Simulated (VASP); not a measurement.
# Si (Fd-3m) in VASP: single point with PBE

Aim: the single point of Si with PBE.

Program: VASP 6.6.1. These are calculated values, not measurements. Logs are shortened: lines on timing, memory, paths and dates and some standing lists are left out, and cuts for length are marked.

**1. The cell of the first run**

It takes space group Fd-3m (No. 227, cubic). The conventional cell has a = 5.402 Å, b = 5.402 Å, c = 5.402 Å, α = 90.00°, β = 90.00°, γ = 90.00°. Si (site symmetry -43m) has 4 Si at 2.34 Å within 3.1 Å.

**2. Single point, PBE**

INCAR reads:

```
SYSTEM = Si
  PREC = Accurate
  ENCUT = 500
  EDIFF = 1E-6
  ISMEAR = 0
  SIGMA = 0.02
  LREAL = .FALSE.
  LASPH = .TRUE.
  NELM = 120
  ALGO = Normal
  ISIF = 2
  LWAVE = .FALSE.
  LCHARG = .TRUE.
  GGA = PE
  LELF = .TRUE.
  LVHAR = .TRUE.
  NBANDS = 11
  GGA_COMPAT = .FALSE.
```

KPOINTS reads:

```
Automatic mesh
0
G
  12 12 12
  0 0 0
```

POSCAR reads:

```
Si
1.0
    0.0000000000      2.7009711380      2.7009711380
    2.7009711380      0.0000000000      2.7009711380
    2.7009711380      2.7009711380      0.0000000000
Si
2
Direct
    0.7500000000      0.7500000000      0.7500000000
    0.5000000000      0.5000000000      0.5000000000
```

Potentials or basis: VASP PAW PBE potentials, release 64 (Si).

Run with:

```
cat potpaw_PBE.64/Si/POTCAR > POTCAR
mpirun -np 1 vasp_std > vasp.out
```

OUTCAR:

```text
SYSTEM = Si
   PREC = Accurate
   ENCUT = 500
   EDIFF = 1E-6
   ISMEAR = 0
   LREAL = .FALSE.
   LASPH = .TRUE.
   NELM = 120
   ISIF = 2
   GGA = PE

 ion  position               nearest neighbor table
   1  0.750  0.750  0.750-   2 2.34   2 2.34   2 2.34   2 2.34
   2  0.500  0.500  0.500-   1 2.34   1 2.34   1 2.34   1 2.34

  LATTYP: Found a face centered cubic cell.
 ALAT       =     5.4019422760

  Lattice vectors:

 A1 = (   0.0000000000,   2.7009711380,   2.7009711380)
 A2 = (   2.7009711380,   0.0000000000,   2.7009711380)
 A3 = (   2.7009711380,   2.7009711380,   0.0000000000)

Analysis of symmetry for initial positions (statically):
=====================================================================
 Subroutine PRICEL returns:
 Original cell was already a primitive cell.

 Routine SETGRP: Setting up the symmetry group for a
 face centered cubic supercell.

 Subroutine GETGRP returns: Found 48 space group operations
 (whereof 24 operations were pure point group operations)
 out of a pool of 48 trial point group operations.

The static configuration has the point symmetry T_d .
 The point group associated with its full space group is O_h .

Analysis of symmetry for dynamics (positions and initial velocities):
=====================================================================
 Subroutine PRICEL returns:
 Original cell was already a primitive cell.

 Routine SETGRP: Setting up the symmetry group for a
 face centered cubic supercell.

 Subroutine GETGRP returns: Found 48 space group operations
 (whereof 24 operations were pure point group operations)
 out of a pool of 48 trial point group operations.

The dynamic configuration has the point symmetry T_d .
 The point group associated with its full space group is O_h .

 Subroutine INISYM returns: Found 48 space group operations
 (whereof 24 operations are pure point group operations),
 and found     1 'primitive' translations

----------------------------------------------------------------------------------------

                                     Primitive cell

  volume of cell :      39.4085

  direct lattice vectors                    reciprocal lattice vectors
     0.000000000  2.700971138  2.700971138    -0.185118602  0.185118602  0.185118602
     2.700971138  0.000000000  2.700971138     0.185118602 -0.185118602  0.185118602
     2.700971138  2.700971138  0.000000000     0.185118602  0.185118602 -0.185118602

  length of vectors
     3.819750015  3.819750015  3.819750015     0.320634823  0.320634823  0.320634823

  position of ions in fractional coordinates (direct lattice)
     0.750000000  0.750000000  0.750000000
     0.500000000  0.500000000  0.500000000

  ion indices of the primitive-cell ions
   primitive index   ion index
                 1           1
                 2           2

----------------------------------------------------------------------------------------

 KPOINTS: Automatic mesh

Automatic generation of k-mesh.
 Grid dimensions read from file:
 generate k-points for:   12   12   12

 Generating k-lattice:

  Cartesian coordinates                     Fractional coordinates (reciprocal lattice)
    -0.015426550  0.015426550  0.015426550     0.083333333  0.000000000  0.000000000
     0.015426550 -0.015426550  0.015426550     0.000000000  0.083333333  0.000000000
     0.015426550  0.015426550 -0.015426550     0.000000000  0.000000000  0.083333333

  Length of vectors
     0.026719569  0.026719569  0.026719569

  Shift w.r.t. Gamma in fractional coordinates (k-lattice)
     0.000000000  0.000000000  0.000000000

 Subroutine IBZKPT returns following result:
 ===========================================

 Found     72 irreducible k-points:

 Following reciprocal coordinates:
            Coordinates               Weight
  0.000000  0.000000  0.000000      1.000000
  0.083333  0.000000  0.000000      8.000000
  0.166667  0.000000  0.000000      8.000000
  0.250000  0.000000  0.000000      8.000000
  0.333333  0.000000  0.000000      8.000000
  0.416667  0.000000  0.000000      8.000000
[... 16 lines left out ...]
  0.500000  0.166667  0.000000     24.000000
 -0.416667  0.166667  0.000000     24.000000
 [... further k-points ...]
   k-points           NKPTS =     72   k-points in BZ     NKDIM =     72   number of bands    NBANDS=     11
   number of dos      NEDOS =    301   number of ions     NIONS =      2
   total plane-waves  NPLWV =  21952
   dimension x,y,z NGX =    28 NGY =   28 NGZ =   28
   dimension x,y,z NGXF=    56 NGYF=   56 NGZF=   56
   ions per type =               2
   NGX,Y,Z   is equivalent  to a cutoff of  12.19, 12.19, 12.19 a.u.
   NGXF,Y,Z  is equivalent  to a cutoff of  24.37, 24.37, 24.37 a.u.
 SYSTEM =  Si
   PREC   = accura    normal or accurate (medium, high low for compatibility)
   ISTART =      0    job   : 0-new  1-cont  2-samecut
   ICHARG =      2    charge: 1-file 2-atom 10-const
   ISPIN  =      1    spin polarized calculation?
   LNONCOLLINEAR =      F non collinear calculations
   LSORBIT =      F    spin-orbit coupling
   LASPH  =      T    aspherical Exc in radial PAW
   ENCUT  =  500.0 eV  36.75 Ry    6.06 a.u.   6.96  6.96  6.96*2*pi/ulx,y,z
   NELM   =    120;   NELMIN=  2; NELMDL= -5     # of ELM steps
   EDIFF  = 0.1E-05   stopping-criterion for ELM
   LREAL  =      F    real-space projection
   EDIFFG = 0.1E-04   stopping-criterion for IOM
   NSW    =      0    number of steps for IOM
   IBRION =     -1    ionic relax: 0-MD 1-quasi-New 2-CG
   NFREE  =      0    steps in history (QN), initial steepest desc. (CG)
   ISIF   =      2    stress and relaxation
   ISYM   =      2    0-nonsym 1-usesym 2-fastsym
   POTIM  = 0.5000    time-step for ionic-motion
   TEBEG  =    0.0;   TEEND  =   0.0 temperature during run
   PSTRESS=    0.0 pullay stress
   NELECT =       8.0000    total number of electrons
   NUPDOWN=      -1.0000    fix difference up-down
   EMIN   =  10.00;   EMAX   =-10.00  energy-range for DOS
   EFERMI =   0.00;   METHOD = LEGACY
   ISMEAR =     0;   SIGMA  =   0.02  broadening in eV -4-tet -1-fermi 0-gaus
   EFERMI_NEDOS =   21; number of points for ismear=-14 and -15
   IALGO  =     38    algorithm
   IMIX   =      4    mixing-type and parameters
     AMIX     =   0.40;   BMIX     =  1.00
     AMIX_MAG =   1.60;   BMIX_MAG =  1.00
  volume/ion in A,a.u.               =      19.70       132.97
  Fermi-wavevector in a.u.,A,eV,Ry     =   0.962147  1.818195 12.595285  0.925727
  Thomas-Fermi vector in A             =   2.091581
   LORBIT       =      0    0 simple, 1 ext, 2 COOP (PROOUT), +10 PAW based schemes
   GGA     = PE    functional components
   LHFCALC =     F    Hartree Fock is set to
   AEXX    =    0.0000 exact exchange contribution
   IVDW    =     0    specifies the selected vdW correction
   LEPSILON=     F    determine dielectric tensor
   LRPA    =     F    only Hartree local field effects (RPA)
 non-spin polarized calculation
 Gauss-broadening in eV      SIGMA  =   0.02
  energy-cutoff  :      500.00
  volume of cell :       39.41
 maximum number of plane-waves:      1018
   NGX = 13   NGY = 13   NGZ = 13

 number of electron       8.0000001 magnetization

 Free energy of the ion-electron system (eV)
  ---------------------------------------------------
  ext. energy  EPLUGINS =         0.00000000
  ---------------------------------------------------
  free energy    TOTEN  =       -10.83389066 eV

  energy without entropy =      -10.83389066  energy(sigma->0) =      -10.83389066

 E-fermi :   6.1254     XC(G=0):  -9.4719

 val. band max:        5.9878548795   @ k =   0.0000   0.0000   0.0000
 cond. band min:       6.5315582047   @ k =   0.4167   0.4167   0.0000
 fundamental gap:      0.5437033253
 Fermi energy:         6.1254173543

 k-point     1 :       0.0000    0.0000    0.0000
  band No.  band energies     occupation
      1      -6.0798      2.00000
      2       5.9879      2.00000
      3       5.9879      2.00000
      4       5.9879      2.00000
      5       8.5601      0.00000
      6       8.5601      0.00000
      7       8.5601      0.00000
      8       9.5465      0.00000
      9      13.7159      0.00000
     10      13.7159      0.00000
     11      14.0111      0.00000

 k-point     2 :       0.0833    0.0000    0.0000
  band No.  band energies     occupation
      1      -5.9876      2.00000
      2       5.1298      2.00000
      3       5.8420      2.00000
      4       5.8420      2.00000
      5       8.6296      0.00000
      6       8.7749      0.00000
      7       8.7749      0.00000
      8      10.1812      0.00000
      9      13.4435      0.00000
     10      13.4435      0.00000
     11      14.4008      0.00000

 k-point     3 :       0.1667    0.0000    0.0000
  band No.  band energies     occupation
      1      -5.7136      2.00000
      2       3.5966      2.00000
      3       5.5315      2.00000
      4       5.5315      2.00000
      5       8.3925      0.00000
      6       9.2158      0.00000
      7       9.2158      0.00000
      8      11.5882      0.00000
      9      13.0732      0.00000
     10      13.0732      0.00000
     11      15.1460      0.00000

 k-point     4 :       0.2500    0.0000    0.0000
  band No.  band energies     occupation
      1      -5.2687      2.00000
      2       2.0340      2.00000
      3       5.2192      2.00000
      4       5.2192      2.00000
      5       8.0745      0.00000
      6       9.5079      0.00000
      7       9.5079      0.00000
      8      13.0443      0.00000
      9      13.1896      0.00000
     10      13.1896      0.00000
     11      15.0376      0.00000

 k-point     5 :       0.3333    0.0000    0.0000
  band No.  band energies     occupation
      1      -4.6825      2.00000
      2       0.6092      2.00000
      3       4.9766      2.00000
      4       4.9766      2.00000
      5       7.8097      0.00000
      6       9.4986      0.00000
      7       9.4986      0.00000
      8      13.9197      0.00000
      9      13.9964      0.00000
     10      13.9964      0.00000
     11      15.2286      0.00000
[... 211 lines left out ...]
 k-point    21 :       0.3333    0.1667    0.0000
  band No.  band energies     occupation
      1      -4.7619      2.00000
      2       1.5307      2.00000
      3       3.9748      2.00000
      4       4.2171      2.00000
      5       7.9515      0.00000
      6      10.0956      0.00000
      7      10.5362      0.00000
      8      11.0959      0.00000
      9      15.0894      0.00000
     10      15.2739      0.00000
     11      16.4841      0.00000

 k-point    22 :       0.4167    0.1667    0.0000
  band No.  band energies     occupation
      1      -4.1441      2.00000
      2       0.2765      2.00000
      3       3.5309      2.00000
      4       4.1330      2.00000
      5       7.9973      0.00000
      6      10.2985      0.00000
      7      10.9040      0.00000
      8      11.0637      0.00000
      9      15.9433      0.00000
     10      16.2238      0.00000
     11      16.9897      0.00000

 k-point    23 :       0.5000    0.1667    0.0000
  band No.  band energies     occupation
      1      -3.5487      2.00000
      2      -0.6748      2.00000
      3       3.1816      2.00000
      4       4.1885      2.00000
      5       8.0319      0.00000
      6      10.1478      0.00000
      7      10.6232      0.00000
      8      12.4547      0.00000
      9      15.4721      0.00000
     10      16.5159      0.00000
     11      17.8787      0.00000

 k-point    24 :      -0.4167    0.1667    0.0000
  band No.  band energies     occupation
      1      -3.4312      2.00000
      2      -0.8384      2.00000
      3       2.9633      2.00000
      4       4.3758      2.00000
      5       8.1842      0.00000
      6      10.0950      0.00000
      7      10.3937      0.00000
      8      14.0295      0.00000
      9      14.6207      0.00000
     10      14.8109      0.00000
     11      17.2356      0.00000

 [... further k-points ...]

------------------------ aborting loop because EDIFF is reached ----------------------------------------

  FORCE on cell =-STRESS in cart. coord.  units (eV):
  Direction    XX          YY          ZZ          XY          YZ          ZX
  --------------------------------------------------------------------------------------
  -------------------------------------------------------------------------------------
  Total        0.8719589      0.8719589      0.8719589      0.0000000     -0.0000000      0.0000000
  in kB       35.4500427     35.4500427     35.4500427      0.0000000     -0.0000000      0.0000000
  external PRESSURE =      35.4500427 kB  Pullay stress =       0.0000000 kB

 VOLUME and BASIS-vectors are now :
 -----------------------------------------------------------------------------
  energy-cutoff  :      500.00
  volume of cell :       39.41
      direct lattice vectors                 reciprocal lattice vectors
     0.000000000  2.700971138  2.700971138    -0.185118602  0.185118602  0.185118602
     2.700971138  0.000000000  2.700971138     0.185118602 -0.185118602  0.185118602
     2.700971138  2.700971138  0.000000000     0.185118602  0.185118602 -0.185118602

 POSITION                                       TOTAL-FORCE (eV/Angst)
 -----------------------------------------------------------------------------------
      4.05146      4.05146      4.05146        -0.000000     -0.000000     -0.000000
      2.70097      2.70097      2.70097         0.000000      0.000000      0.000000
 -----------------------------------------------------------------------------------
    total drift:                                0.000000      0.000000     -0.000000

  FREE ENERGIE OF THE ION-ELECTRON SYSTEM (eV)
  ---------------------------------------------------
  free  energy   TOTEN  =       -10.8338906627 eV

  energy  without entropy=      -10.8338906627  energy(sigma->0) =      -10.83389066
```

Run time: 13 s. Hardware: 1 thread of Intel Xeon 8481C, shared host; peak memory 0.16 GiB.

Results:

```yaml
Free_energy: -10.8339 eV
Pressure: 3.5 GPa
Band_gap_on_the_k_mesh: 0.54 eV (least direct gap 2.57 eV)
```

Caveat: the cell stands under pressure. A k mesh can miss the band edges.
